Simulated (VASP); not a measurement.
# AlH3 (I4_1/amd) in VASP: notebook

The runs below take AlH3 through single point, relaxation of cell and atoms, with PBE.

Everything below comes from runs of VASP 6.6.1. Logs are shortened: lines on timing, memory, paths and dates and some standing lists are left out, and cuts for length are marked.

### Step 1. The cell of the first run

It takes space group I4_1/amd (No. 141, tetragonal). Conventional cell: a = 6.855 Å, b = 6.855 Å, c = 3.381 Å, α = 90.00°, β = 90.00°, γ = 90.00°. Within 2.2 Å of Al (site symmetry -4m2) lie 6 H at 1.69 to 1.77 Å. H (site symmetry -4m2) has 2 Al at 1.69 Å and 4 H at 2.13 Å within 2.2 Å. Within 2.3 Å of H (site symmetry 2/m) lie 2 Al at 1.77 Å and 2 H at 2.13 Å.

The cell was built from a structure type or drawn by symmetry, and may not be a known phase.

### Step 2. Single point, PBE

INCAR

```
PREC = Accurate
ENCUT = 520
EDIFF = 1E-6
ISMEAR = 0
SIGMA = 0.02
LREAL = F
LASPH = T
NELM = 100
ALGO = Normal
ISIF = 2
LWAVE = F
LCHARG = T
GGA = PE
LELF = T
LVHAR = T
NBANDS = 16
```

KPOINTS

```
Automatic mesh
0
Gamma
  10 10 10
```

POSCAR

```
AlH3
1.0
   -3.4276432261      3.4276432261      1.6905623672
    3.4276432261     -3.4276432261      1.6905623672
    3.4276432261      3.4276432261     -1.6905623672
Al H
2 6
Direct
    0.0000000000      0.0000000000      0.0000000000
    0.7500000000      0.2500000000      0.5000000000
    0.5000000000      0.5000000000      0.0000000000
    0.8750000000      0.6250000000      0.7500000000
    0.8750000000      0.1250000000      0.2500000000
    0.8750000000      0.1250000000      0.7500000000
    0.3750000000      0.1250000000      0.2500000000
    0.2500000000      0.7500000000      0.5000000000
```

Potentials or basis: VASP PAW PBE potentials, release 64 (Al, H).

The run is started by

```
> cat potpaw_PBE.64/Al/POTCAR potpaw_PBE.64/H/POTCAR > POTCAR
> mpirun -np 1 vasp_std > vasp.out
```

OUTCAR:

```text
PREC = Accurate
   ENCUT = 520
   EDIFF = 1E-6
   ISMEAR = 0
   LREAL = F
   LASPH = T
   NELM = 100
   ISIF = 2
   GGA = PE

 ion  position               nearest neighbor table
   1  0.000  0.000  0.000-   3 1.69   3 1.69   5 1.77   6 1.77   7 1.77   4 1.77
   2  0.750  0.250  0.500-   8 1.69   8 1.69   6 1.77   7 1.77   4 1.77   5 1.77
   3  0.500  0.500  0.000-   1 1.69   1 1.69
   4  0.875  0.625  0.750-   1 1.77   2 1.77
   5  0.875  0.125  0.250-   1 1.77   2 1.77
   6  0.875  0.125  0.750-   1 1.77   2 1.77
   7  0.375  0.125  0.250-   1 1.77   2 1.77
   8  0.250  0.750  0.500-   2 1.69   2 1.69

  LATTYP: Found a body centered tetragonal cell.
 ALAT       =     6.8552864522
 C/A-ratio  =     0.4932142162

  Lattice vectors:

 A1 = (  -3.4276432261,   3.4276432261,   1.6905623672)
 A2 = (   3.4276432261,  -3.4276432261,   1.6905623672)
 A3 = (   3.4276432261,   3.4276432261,  -1.6905623672)

Analysis of symmetry for initial positions (statically):
=====================================================================
 Subroutine PRICEL returns:
 Original cell was already a primitive cell.

 Routine SETGRP: Setting up the symmetry group for a
 body centered tetragonal supercell.

 Subroutine GETGRP returns: Found 16 space group operations
 (whereof  8 operations were pure point group operations)
 out of a pool of 16 trial point group operations.

The static configuration has the point symmetry D_2d.
 The point group associated with its full space group is D_4h.

Analysis of symmetry for dynamics (positions and initial velocities):
=====================================================================
 Subroutine PRICEL returns:
 Original cell was already a primitive cell.

 Routine SETGRP: Setting up the symmetry group for a
 body centered tetragonal supercell.

 Subroutine GETGRP returns: Found 16 space group operations
 (whereof  8 operations were pure point group operations)
 out of a pool of 16 trial point group operations.

The dynamic configuration has the point symmetry D_2d.
 The point group associated with its full space group is D_4h.

 Subroutine INISYM returns: Found 16 space group operations
 (whereof  8 operations are pure point group operations),
 and found     1 'primitive' translations

----------------------------------------------------------------------------------------

                                     Primitive cell

  volume of cell :      79.4479

  direct lattice vectors                    reciprocal lattice vectors
    -3.427643226  3.427643226  1.690562367     0.000000000  0.145872825  0.295759571
     3.427643226 -3.427643226  1.690562367     0.145872825  0.000000000  0.295759571
     3.427643226  3.427643226 -1.690562367     0.145872825  0.145872825  0.000000000

  length of vectors
     5.133758593  5.133758593  5.133758593     0.329776598  0.329776598  0.206295327

  position of ions in fractional coordinates (direct lattice)
     0.000000000  0.000000000  0.000000000
     0.750000000  0.250000000  0.500000000
     0.500000000  0.500000000  0.000000000
     0.875000000  0.625000000  0.750000000
     0.875000000  0.125000000  0.250000000
     0.875000000  0.125000000  0.750000000
     0.375000000  0.125000000  0.250000000
     0.250000000  0.750000000  0.500000000

  ion indices of the primitive-cell ions
   primitive index   ion index
                 1           1
                 2           2
                 3           3
                 4           4
                 5           5
                 6           6
                 7           7
                 8           8

----------------------------------------------------------------------------------------

 KPOINTS: Automatic mesh

Automatic generation of k-mesh.
 Grid dimensions read from file:
 generate k-points for:   10   10   10

 Generating k-lattice:

  Cartesian coordinates                     Fractional coordinates (reciprocal lattice)
     0.000000000  0.014587282  0.029575957     0.100000000 -0.000000000  0.000000000
     0.014587282  0.000000000  0.029575957    -0.000000000  0.100000000  0.000000000
     0.014587282  0.014587282  0.000000000     0.000000000  0.000000000  0.100000000

  Length of vectors
     0.032977660  0.032977660  0.020629533

  Shift w.r.t. Gamma in fractional coordinates (k-lattice)
     0.000000000  0.000000000  0.000000000

 Subroutine IBZKPT returns following result:
 ===========================================

 Found    102 irreducible k-points:

 Following reciprocal coordinates:
            Coordinates               Weight
  0.000000  0.000000  0.000000      1.000000
  0.100000  0.000000  0.000000      8.000000
  0.200000  0.000000  0.000000      8.000000
  0.300000 -0.000000  0.000000      8.000000
  0.400000  0.000000  0.000000      8.000000
  0.500000  0.000000  0.000000      4.000000
[... 16 lines left out ...]
  0.300000  0.300000  0.000000      8.000000
  0.400000  0.300000  0.000000     16.000000
 [... further k-points ...]
   k-points           NKPTS =    102   k-points in BZ     NKDIM =    102   number of bands    NBANDS=     16
   number of dos      NEDOS =    301   number of ions     NIONS =      8
   total plane-waves  NPLWV =  64000
   dimension x,y,z NGX =    40 NGY =   40 NGZ =   40
   dimension x,y,z NGXF=    80 NGYF=   80 NGZF=   80
   ions per type =               2   6
   NGX,Y,Z   is equivalent  to a cutoff of  12.95, 12.95, 12.95 a.u.
   NGXF,Y,Z  is equivalent  to a cutoff of  25.91, 25.91, 25.91 a.u.
 SYSTEM =  unknown system
   PREC   = accura    normal or accurate (medium, high low for compatibility)
   ISTART =      0    job   : 0-new  1-cont  2-samecut
   ICHARG =      2    charge: 1-file 2-atom 10-const
   ISPIN  =      1    spin polarized calculation?
   LNONCOLLINEAR =      F non collinear calculations
   LSORBIT =      F    spin-orbit coupling
   LASPH  =      T    aspherical Exc in radial PAW
   ENCUT  =  520.0 eV  38.22 Ry    6.18 a.u.   9.55  9.55  9.55*2*pi/ulx,y,z
   NELM   =    100;   NELMIN=  2; NELMDL= -5     # of ELM steps
   EDIFF  = 0.1E-05   stopping-criterion for ELM
   LREAL  =      F    real-space projection
   EDIFFG = 0.1E-04   stopping-criterion for IOM
   NSW    =      0    number of steps for IOM
   IBRION =     -1    ionic relax: 0-MD 1-quasi-New 2-CG
   NFREE  =      0    steps in history (QN), initial steepest desc. (CG)
   ISIF   =      2    stress and relaxation
   ISYM   =      2    0-nonsym 1-usesym 2-fastsym
   POTIM  = 0.5000    time-step for ionic-motion
   TEBEG  =    0.0;   TEEND  =   0.0 temperature during run
   PSTRESS=    0.0 pullay stress
   NELECT =      12.0000    total number of electrons
   NUPDOWN=      -1.0000    fix difference up-down
   EMIN   =  10.00;   EMAX   =-10.00  energy-range for DOS
   EFERMI =   0.00;   METHOD = LEGACY
   ISMEAR =     0;   SIGMA  =   0.02  broadening in eV -4-tet -1-fermi 0-gaus
   EFERMI_NEDOS =   21; number of points for ismear=-14 and -15
   IALGO  =     38    algorithm
   IMIX   =      4    mixing-type and parameters
     AMIX     =   0.40;   BMIX     =  1.00
     AMIX_MAG =   1.60;   BMIX_MAG =  1.00
  volume/ion in A,a.u.               =       9.93        67.02
  Fermi-wavevector in a.u.,A,eV,Ry     =   0.871849  1.647555 10.342062  0.760120
  Thomas-Fermi vector in A             =   1.991015
   LORBIT       =      0    0 simple, 1 ext, 2 COOP (PROOUT), +10 PAW based schemes
   GGA     = PE    functional components
   LHFCALC =     F    Hartree Fock is set to
   AEXX    =    0.0000 exact exchange contribution
   IVDW    =     0    specifies the selected vdW correction
   LEPSILON=     F    determine dielectric tensor
   LRPA    =     F    only Hartree local field effects (RPA)
 non-spin polarized calculation
 Gauss-broadening in eV      SIGMA  =   0.02
  energy-cutoff  :      520.00
  volume of cell :       79.45
 maximum number of plane-waves:      2160
 NGX is ok and might be reduce to    40
   NGX = 19   NGY = 19   NGZ = 19

 number of electron      11.9999998 magnetization

 Free energy of the ion-electron system (eV)
  ---------------------------------------------------
  ext. energy  EPLUGINS =         0.00000000
  ---------------------------------------------------
  free energy    TOTEN  =       -26.75510110 eV

  energy without entropy =      -26.75510110  energy(sigma->0) =      -26.75510110

 E-fermi :   1.5299     XC(G=0):  -7.9782

 val. band max:        1.4193174416   @ k =  -0.4000  -0.4000   0.4000
 cond. band min:       2.7006558673   @ k =   0.5000   0.0000   0.0000
 fundamental gap:      1.2813384258
 Fermi energy:         1.5298898179

 k-point     1 :       0.0000    0.0000    0.0000
  band No.  band energies     occupation
      1      -8.0244      2.00000
      2      -4.2148      2.00000
      3      -2.9800      2.00000
      4      -2.9800      2.00000
      5      -0.0548      2.00000
      6       1.1506      2.00000
[... 8 lines left out ...]
     15      11.2035      0.00000
     16      12.2972      0.00000

 k-point     2 :       0.1000    0.0000    0.0000
  band No.  band energies     occupation
      1      -7.8832      2.00000
      2      -4.2738      2.00000
      3      -2.9441      2.00000
      4      -2.7304      2.00000
      5      -0.2018      2.00000
      6       0.7921      2.00000
[... 8 lines left out ...]
     15      11.6554      0.00000
     16      13.8540      0.00000

 k-point     3 :       0.2000    0.0000    0.0000
  band No.  band energies     occupation
      1      -7.4639      2.00000
      2      -4.2988      2.00000
      3      -2.8426      2.00000
      4      -2.2607      2.00000
      5      -0.5833      2.00000
      6      -0.0475      2.00000
[... 8 lines left out ...]
     15      12.0151      0.00000
     16      14.3434      0.00000
[... 362 lines left out ...]
 k-point    23 :       0.3000    0.3000    0.0000
  band No.  band energies     occupation
      1      -5.0697      2.00000
      2      -4.9256      2.00000
      3      -3.4942      2.00000
      4      -2.8122      2.00000
      5      -1.6519      2.00000
      6       0.1186      2.00000
[... 8 lines left out ...]
     15      11.3801      0.00000
     16      12.1046      0.00000

 k-point    24 :       0.4000    0.3000    0.0000
  band No.  band energies     occupation
      1      -5.9400      2.00000
      2      -5.5045      2.00000
      3      -2.5369      2.00000
      4      -2.4609      2.00000
      5      -1.5253      2.00000
      6       0.1849      2.00000
[... 8 lines left out ...]
     15      11.2693      0.00000
     16      12.3362      0.00000

 [... further k-points ...]
[... 5 lines left out ...]
  --------------------------------------------------------------------------------------
  -------------------------------------------------------------------------------------
  Total       -0.0650246     -0.0650246     -0.0712280      0.0000000      0.0000000      0.0000000
  in kB       -1.3113115     -1.3113115     -1.4364122      0.0000000      0.0000000      0.0000000
  external PRESSURE =      -1.3530117 kB  Pullay stress =       0.0000000 kB

 VOLUME and BASIS-vectors are now :
 -----------------------------------------------------------------------------
  energy-cutoff  :      520.00
  volume of cell :       79.45
      direct lattice vectors                 reciprocal lattice vectors
    -3.427643226  3.427643226  1.690562367     0.000000000  0.145872825  0.295759571
     3.427643226 -3.427643226  1.690562367     0.145872825  0.000000000  0.295759571
     3.427643226  3.427643226 -1.690562367     0.145872825  0.145872825  0.000000000

 POSITION                                       TOTAL-FORCE (eV/Angst)
 -----------------------------------------------------------------------------------
      0.00000      0.00000      0.00000         0.000000     -0.000000      0.000000
     -0.00000      3.42764      0.84528        -0.000000      0.000000      0.000000
      0.00000      0.00000      1.69056         0.000000     -0.000000     -0.000000
      1.71382      3.42764      1.26792         0.000000     -0.000000     -0.000000
     -1.71382      3.42764      1.26792         0.000000     -0.000000     -0.000000
      0.00000      5.14146      0.42264         0.000000     -0.000000     -0.000000
     -0.00000      1.71382      0.42264         0.000000     -0.000000     -0.000000
      3.42764     -0.00000      0.84528         0.000000     -0.000000     -0.000000
 -----------------------------------------------------------------------------------
    total drift:                               -0.000000      0.000000     -0.000000

  FREE ENERGIE OF THE ION-ELECTRON SYSTEM (eV)
  ---------------------------------------------------
  free  energy   TOTEN  =       -26.7551011015 eV

  energy  without entropy=      -26.7551011015  energy(sigma->0) =      -26.75510110
```

Run time: 71 s. Hardware: 1 thread of Intel Xeon 6975P-C (Granite Rapids), shared host; peak memory 0.28 GiB.

Results:

| Item | Value |
| --- | --- |
| Free energy | -26.7551 eV |
| Pressure | -0.1 GPa |
| Band gap on the k mesh | 1.28 eV (least direct gap 2.46 eV) |

Levels at points of the mesh, in eV from the valence-band top:
| k point | band 2 | band 3 | band 4 | band 5 | band 6 | band 7 | band 8 | band 9 | band 10 | band 11 |
| --- | --- | --- | --- | --- | --- | --- | --- | --- | --- | --- |
| (0.00, 0.00, 0.00) | -5.63 | -4.40 | -4.40 | -1.47 | -0.27 | 3.38 | 4.47 | 4.47 | 5.18 | 6.08 |
| (0.50, 0.00, 0.00) | -5.70 | -4.96 | -3.93 | -3.92 | -1.18 | 1.28 | 3.04 | 5.04 | 5.37 | 6.38 |
| (0.50, 0.50, 0.00) | -8.20 | -3.28 | -3.28 | -1.95 | -1.95 | 4.30 | 4.30 | 5.72 | 5.72 | 7.57 |
| (0.50, 0.50, 0.50) | -7.77 | -5.10 | -5.10 | -0.61 | -0.61 | 5.81 | 5.81 | 6.40 | 6.40 | 7.43 |

### Step 3. Relaxation of cell and atoms, PBE

INCAR

```
ALGO     = Normal         # electronic algorithm
EDIFF    = 1E-6           # SCF threshold, eV
EDIFFG   = -0.01          # ionic threshold
ENCUT    = 600            # plane-wave cutoff, eV
GGA      = PE             # functional
IBRION   = 2              # ionic algorithm
ISIF     = 3              # what is computed and relaxed
ISMEAR   = 0              # smearing method
LASPH    = T              # aspherical terms in the spheres
LCHARG   = F              # write CHGCAR
LREAL    = F              # projectors in reciprocal space
LWAVE    = F              # write WAVECAR
NELM     = 100            # most SCF steps
NSW      = 100            # ionic steps
PREC     = Accurate       # precision mode
SIGMA    = 0.02           # smearing width, eV
```

KPOINTS

```
k-points
0
Gamma
  10 10 10
```

POSCAR is that of step 2.

Potentials or basis: VASP PAW PBE potentials, release 64 (Al, H).

The run is started by

```
> cat potpaw_PBE.64/Al/POTCAR potpaw_PBE.64/H/POTCAR > POTCAR
> mpirun -np 1 vasp_std > vasp.out
```

Run time: 77 s. Hardware: 1 thread of Intel Xeon 6975P-C (Granite Rapids), shared host; peak memory 0.29 GiB.

Results (log left out):

| Item | Value |
| --- | --- |
| Free energy | -26.7574 eV |
| Pressure after relaxing | 0.0 GPa |
| Band gap on the k mesh | 1.28 eV (least direct gap 2.46 eV) |

Final structure:
```xyz
8
Lattice="-3.4276 3.4276 1.6906 3.4276 -3.4276 1.6906 3.4276 3.4276 -1.6906" Properties=species:S:1:pos:R:3 pbc="T T T"
Al    0.0000    0.0000    0.0000
Al    0.0000    3.4276    0.8453
H     0.0000    0.0000    1.6906
H     1.7138    3.4276    1.2679
H    -1.7138    3.4276    1.2679
H     0.0000    5.1415    0.4226
H     0.0000    1.7138    0.4226
H     3.4276    0.0000    0.8453
```

Levels at points of the mesh, in eV from the valence-band top:
| k point | band 3 | band 4 | band 5 | band 6 | band 7 | band 8 | band 9 | band 10 |
| --- | --- | --- | --- | --- | --- | --- | --- | --- |
| (0.00, 0.00, 0.00) | -4.40 | -4.40 | -1.47 | -0.27 | 3.39 | 4.47 | 4.47 | 5.18 |
| (0.50, 0.00, 0.00) | -4.95 | -3.93 | -3.92 | -1.18 | 1.28 | 3.04 | 5.04 | 5.37 |
| (0.50, 0.50, 0.00) | -3.28 | -3.28 | -1.95 | -1.95 | 4.30 | 4.30 | 5.72 | 5.72 |
| (0.50, 0.50, 0.50) | -5.10 | -5.10 | -0.61 | -0.61 | 5.81 | 5.81 | 6.40 | 6.40 |

Caveat: the relaxation stopped at its first step, so nothing moved. A k mesh can miss the band edges.
